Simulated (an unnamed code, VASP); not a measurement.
**CoSi: VASP beside the unnamed code**

INCAR

```
ALGO = Normal
EDIFF = 1E-6
ENCUT = 520
GGA = PS
ISIF = 2
ISMEAR = 0
LASPH = True
LCHARG = False
LREAL = False
LWAVE = False
NBANDS = 36
NELM = 60
PREC = Accurate
SIGMA = 0.15
```

Contents of KPOINTS:

```
k-points
0
Gamma
  10 10 10
```

POSCAR

```
CoSi
1.0
    3.8924201512      0.0000000000      0.0000000000
    0.0000000000      4.8792308938      0.0000000000
    0.0000000000      0.0000000000      4.3858255225
Co Si
4 4
Direct
    0.1456446743      0.1456446743      0.1456446743
    0.3543553257      0.8543553257      0.6456446743
    0.6456446743      0.3543553257      0.8543553257
    0.8543553257      0.6456446743      0.3543553257
    0.8433288496      0.8433288496      0.8433288496
    0.6566711504      0.1566711504      0.3433288496
    0.3433288496      0.6566711504      0.1566711504
    0.1566711504      0.3433288496      0.6566711504
```

Input for the unnamed code:

```yaml
crystal:
  lattice:
    - [3.8924201512, 0.0, 0.0]
    - [0.0, 4.8792308938, 0.0]
    - [0.0, 0.0, 4.3858255225]
  atoms:
    - { symbol: Co, position: [0.1456446743, 0.1456446743, 0.1456446743] }
    - { symbol: Co, position: [0.3543553257, 0.8543553257, 0.6456446743] }
    - { symbol: Co, position: [0.6456446743, 0.3543553257, 0.8543553257] }
    - { symbol: Co, position: [0.8543553257, 0.6456446743, 0.3543553257] }
    - { symbol: Si, position: [0.8433288496, 0.8433288496, 0.8433288496] }
    - { symbol: Si, position: [0.6566711504, 0.1566711504, 0.3433288496] }
    - { symbol: Si, position: [0.3433288496, 0.6566711504, 0.1566711504] }
    - { symbol: Si, position: [0.1566711504, 0.3433288496, 0.6566711504] }
basis:
  ecutwfc: 420
kpoints:
  mp_grid: { grid: [10, 10, 10] }
hamiltonian:
  xc: pbesol
scf:
  occupations: { method: gaussian, width: 0.15 }
output:
  forces: true
  stress: true
  eigenvalues: true
```

Change from the starting cell: strain -0.1125 x Voigt [1, -1, 0, 0, 0, 0], atoms carried along.

Alike in both runs: task single point; functional PBEsol; k mesh 10 × 10 × 10; occupations gaussian, width 0.15 eV; no spin polarisation.

```csv
,VASP,unnamed code
version,VASP 6.6.1,unnamed code
potentials or method,"VASP PAW PBE potentials, release 64 (Co, Si)","scalar-relativistic, plane waves, PAW"
plane-wave cutoff (eV),520,420
valence electrons in the cell,52,84
```

```csv
,VASP,unnamed code,unnamed code less VASP
gap on the k mesh at the Fermi level (eV),none,none,-
pressure (GPa),14.7,14.4,-0.33
"traceless stress, the component that is largest in VASP (GPa)",39.69,39.38,-0.305
rms of the force components (eV/Å),0.483,0.471,-0.0118
```

VASP's potentials were made for PBE, not for PBEsol. Atom by atom the forces differ by 0.016 eV/Å (rms over components). A gap of «none» marks a metal or a gap that the smearing closes. VASP's potentials hold 52 valence electrons a cell and the unnamed code's 84, so a difference there can come from the potentials and not from the codes.

Time and hardware:

- unnamed code: 15 s of wall time on 2 threads of an AMD EPYC 9R45 (Zen 5), started by `dft run input.yaml --threads 2 --pin off --max-ram 5120MiB --backend cpu --events-out ev --progress --plain --runs-dir out`.

Each run was timed once on a shared host, so it is rough. A time includes anything else that the run computed. The unnamed code was a development build. These times show the scale of the cost.
